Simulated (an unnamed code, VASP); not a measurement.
# Two plane-wave programs on Ru

POSCAR

```
Ru
1.0
    2.6974396414      0.0000000000      0.0000000000
   -1.3487198207      2.3360512546      0.0000000000
    0.0000000000      0.0000000000      4.3698522191
Ru
2
Direct
    0.3666666667      0.6833333333      0.2750000000
    0.6333333333      0.3166666667      0.7250000000
```

File INCAR.step1:

```
SYSTEM = Ru
PREC = Accurate ; ENCUT = 520
ISMEAR = -1 ; SIGMA = 0.05
LREAL = .FALSE. ; LASPH = .TRUE.
NELM = 80 ; NBANDS = 21
GGA = PE ; ALGO = Normal
EDIFF = 1E-4 ; LWAVE = .TRUE.
LCHARG = .FALSE.
```

INCAR.step2

```
SYSTEM = Ru
PREC = Accurate ; ENCUT = 520
EDIFF = 1E-8 ; ISMEAR = -1
SIGMA = 0.05 ; LREAL = .FALSE.
LASPH = .TRUE. ; NELM = 80
ALGO = Normal ; ISIF = 2
LWAVE = .FALSE. ; LCHARG = .FALSE.
METAGGA = R2SCAN ; LMIXTAU = .TRUE.
LEFG = .TRUE. ; NBANDS = 21
ISTART = 1
```

KPOINTS

```
regular mesh
0
G
  13 13 7
  0 0 0
```

Input for the unnamed code:

```yaml
crystal:
  lattice:
    - [2.6974396414, 0.0, 0.0]
    - [-1.3487198207, 2.3360512546, 0.0]
    - [0.0, 0.0, 4.3698522191]
  atoms:
    - { symbol: Ru, position: [0.3666666667, 0.6833333333, 0.275] }
    - { symbol: Ru, position: [0.6333333333, 0.3166666667, 0.725] }
kpoints:
  mp_grid: { grid: [13, 13, 7] }
scf:
  occupations: { method: fermi_dirac, width: 0.05 }
hamiltonian:
  xc: r2scan
  pseudopotentials: { kind: paw }
output:
  forces: true
  stress: true
  eigenvalues: true
  efg: { contact_densities: true }
  populations: true
```

Change from the starting cell: shortest bond scaled by 1.1, PAW files.

Alike in both runs: task electric field gradients; functional r2SCAN; k mesh 13 × 13 × 7; occupations fermi-dirac, width 0.05 eV; no spin polarisation.

|  | VASP | unnamed code |
| --- | --- | --- |
| version | VASP 6.6.1 | unnamed code |
| potentials or method | VASP PAW PBE potentials, release 64 (Ru_pv) | PAW with the unnamed code's default frozen-core files, scalar-relativistic |
| plane-wave cutoff (eV) | 520 | 500 |
| valence electrons in the cell | 28 | 32 |

|  | VASP | unnamed code | unnamed code less VASP |
| --- | --- | --- | --- |
| pressure (GPa) | 4.1 | 2.5 | -1.61 |
| traceless stress, the component that is largest in VASP (GPa) | 4.12 | 4.04 | -0.081 |
| rms of the force components (eV/Å) | 1.516 | 1.457 | -0.0589 |
| size of Vzz on the site where it differs most (V/Å²) | 15.9 | 15.5 | -0.34 |

VASP's potentials were made for PBE, not for r2SCAN. Atom by atom the forces differ by 0.063 eV/Å (rms over components). VASP's potentials hold 28 valence electrons a cell and the unnamed code's 32, so a difference there can come from the potentials and not from the codes.

How long it took:

- unnamed code: 20 s of wall time on 1 thread of an Intel Xeon Platinum 8488C (Sapphire Rapids), started by `dft run input.yaml --threads 1 --pin off --max-ram 2048MiB --backend cpu --events-out ev --progress --plain --runs-dir out`.

Each time is that of a single run on a host shared with other jobs, which can slow it. A run may also have computed things that aren't shown. The unnamed code was a development build.
